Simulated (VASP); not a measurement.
Write the native input for VASP 6.6.1 that does the following.

- Task: single point
- Functional: LDA
- Potentials or basis: VASP PAW LDA potentials, release 64 (Si)
- Cutoff: 500 eV
- k mesh: 12 × 12 × 12
- Occupations: gaussian, width 0.02 eV
- Spin: no spin polarisation
- Dipole correction: no
- Further INCAR settings: ALGO = Normal; EDIFF = 1e-06; NBANDS = 11

The structure of Si lies in POSCAR:

```
Si
1.0
    0.0000000000      2.7794634558      2.7794634558
    2.7794634558      0.0000000000      2.7794634558
    2.7794634558      2.7794634558      0.0000000000
Si
2
Direct
    0.5000000000      0.5000000000      0.5000000000
    0.7500000000      0.7500000000      0.7500000000
```

These files were run (other wordings do the same):

INCAR

```
PREC = Accurate
ENCUT = 500
EDIFF = 1E-6
ISMEAR = 0
SIGMA = 0.02
LREAL = F
LASPH = T
NELM = 120
ALGO = Normal
ISIF = 2
LWAVE = F
LCHARG = T
LELF = T
LVHAR = T
NBANDS = 11
GGA_COMPAT = F
```

KPOINTS

```
regular mesh
0
Gamma
  12 12 12
```

Potentials or basis: VASP PAW LDA potentials, release 64 (Si).

Launch:

```sh
$ cat potpaw_LDA.64/Si/POTCAR > POTCAR
$ mpirun -np 1 vasp_std > vasp.out
```

It gave:

```yaml
Pressure: -6.9 GPa
Band_gap_on_the_k_mesh: 0.58 eV (least direct gap 2.31 eV)
```

Caveat: the cell stands under tension.

Wall time 43 s on 1 thread of Intel Xeon 8481C (shared host), peak memory 0.15 GiB.
